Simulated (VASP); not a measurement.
The system is Ru2Pt.

```
CELL_PARAMETERS angstrom
2.72259 0.00000 0.00000
-1.36130 2.35784 0.00000
0.00000 0.00000 6.73409
ATOMIC_POSITIONS crystal
Ru 0.66667 0.33333 0.65389
Ru 0.33333 0.66667 0.34611
Pt 0.00000 0.00000 0.00000
```

| Quantity | Value |
| --- | --- |
| Program | VASP 6.6.1 |
| Task | relaxation of cell and atoms |
| Functional | PBE |
| Potentials or basis | VASP PAW PBE potentials, release 64 (Ru_pv, Pt) |
| Cutoff | 500 eV |
| k mesh | 6 × 6 × 4 |
| Occupations | gaussian, width 0.1 eV |
| Spin | no spin polarisation |

At the start: pressure 0.5 GPa; volume 14.41 Å³/atom.

Question: How do energy, volume and symmetry change on relaxing?

Answer: Over 7 steps the energy falls by 2.6 meV/atom and the volume is 14.48 Å³/atom (+0.5 %); space group P-3m1 (No. 164, to 0.1 Å) before and after.

Step by step:
```csv
step,energy change (eV),largest force (eV/Å),pressure (GPa),volume (Å³)
1,0.0000,0.3985,0.55,43.23
2,-0.0065,0.0309,-0.67,43.54
3,-0.0069,0.0546,-0.46,43.48
4,-0.0070,0.0731,1.18,43.27
5,-0.0076,0.0089,0.37,43.37
6,-0.0075,0.0094,-0.41,43.50
7,-0.0077,0.0007,0.01,43.43
```

Final structure:
```yaml
crystal:
  lattice:
    - [2.72627, 0.00000, 0.00000]
    - [-1.36313, 2.36102, 0.00000]
    - [0.00000, 0.00000, 6.74720]
  atoms:
    - { symbol: Ru, position: [0.66667, 0.33333, 0.65112] }
    - { symbol: Ru, position: [0.33333, 0.66667, 0.34888] }
    - { symbol: Pt, position: [0.00000, 0.00000, 0.00000] }
```

Caveat: the k points lie up to 0.44 Å⁻¹ apart in the final cell, too coarse for converged energies and pressures of a metal.

The PBE cell relaxation behind this (3 atoms in its input) took 2.2 min (wall time) on one MPI rank of Intel Xeon (Emerald Rapids). Command: `mpirun -np 1 vasp_std > vasp.out`. The host was shared with other jobs.
